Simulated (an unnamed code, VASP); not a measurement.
**Two plane-wave programs on SnSe2**

POSCAR

```
SnSe2
1.0
    3.7786121745      0.0000000000      0.0000000000
   -1.8893060873      3.2723741341      0.0000000000
    0.0000000000      0.0000000000      6.7389728787
Sn Se
1 2
Direct
    0.0000000000      0.0000000000      0.0000000000
    0.3333333333      0.6666666667      0.2412719747
    0.6666666667      0.3333333333      0.7587280253
```

Contents of INCAR.step1:

```
SYSTEM = SnSe2
PREC = Accurate ; ENCUT = 520
ISMEAR = 0 ; SIGMA = 0.05
LREAL = .False. ; LASPH = .True.
NELM = 80 ; NBANDS = 20
GGA = PE ; ALGO = Normal
EDIFF = 1E-4 ; LWAVE = .True.
LCHARG = .False.
```

File INCAR.step2:

```
SYSTEM = SnSe2
PREC = Accurate ; ENCUT = 520
EDIFF = 1E-6 ; ISMEAR = 0
SIGMA = 0.05 ; LREAL = .False.
LASPH = .True. ; NELM = 80
ALGO = Normal ; ISIF = 2
LWAVE = .False. ; LCHARG = .True.
METAGGA = R2SCAN ; LMIXTAU = .True.
LELF = .True. ; LVHAR = .True.
NBANDS = 20 ; ISTART = 1
```

The input KPOINTS:

```
Automatic mesh
0
Gamma
  12 12 6
  0 0 0
```

Input for the unnamed code:

```yaml
crystal:
  lattice:
    - [3.7786121745, 0.0, 0.0]
    - [-1.8893060873, 3.2723741341, 0.0]
    - [0.0, 0.0, 6.7389728787]
  atoms:
    - { symbol: Sn, position: [0.0, 0.0, 0.0] }
    - { symbol: Se, position: [0.3333333333, 0.6666666667, 0.2412719747] }
    - { symbol: Se, position: [0.6666666667, 0.3333333333, 0.7587280253] }
basis:
  ecutwfc: 500
kpoints:
  mp_grid: { grid: [12, 12, 6] }
hamiltonian:
  xc: r2scan
scf:
  occupations: { method: gaussian, width: 0.05 }
output:
  forces: true
  stress: true
  eigenvalues: true
```

Alike in both runs: task single point; functional r2SCAN; k mesh 12 × 12 × 6; occupations gaussian, width 0.05 eV; no spin polarisation.

|  | VASP | unnamed code |
| --- | --- | --- |
| version | VASP 6.6.1 | unnamed code |
| potentials or method | VASP PAW PBE potentials, release 64 (Sn_d, Se) | scalar-relativistic, plane waves, PAW |
| plane-wave cutoff (eV) | 520 | 500 |
| valence electrons in the cell | 26 | 46 |

```csv
,VASP,unnamed code,unnamed code less VASP
gap on the k mesh at the Fermi level (eV),0.80,0.80,-0.003
least direct gap on the mesh (eV),1.34,1.34,-0.002
pressure (GPa),0.2,0.2,-0.05
"traceless stress, the component that is largest in VASP (GPa)",-2.37,-2.37,+0.001
rms of the force components (eV/Å),0.148,0.154,+0.0059
```

VASP's potentials were made for PBE, not for r2SCAN. Atom by atom the forces differ by 0.006 eV/Å (rms over components). With one functional, cell and mesh, what is left measures potentials, basis and numerics. VASP's potentials hold 26 valence electrons a cell and the unnamed code's 46, so a difference there can come from the potentials and not from the codes.

Time and hardware:

|  | unnamed code | VASP |
| --- | --- | --- |
| wall time | 25 s | not given |
| run on | 1 thread | 1 core |
| processor | Arm Neoverse V2 | Intel Xeon Platinum 8488C (Sapphire Rapids) |
| launch command | `dft run input.yaml --threads 1 --pin off --max-ram 2560MiB --backend cpu --events-out ev --progress --plain --runs-dir out` | `mpirun -np 1 vasp_std > vasp.out` |

Each run was timed once on a shared host, so it is rough. A time includes anything else that the run computed. The unnamed code was a development build.
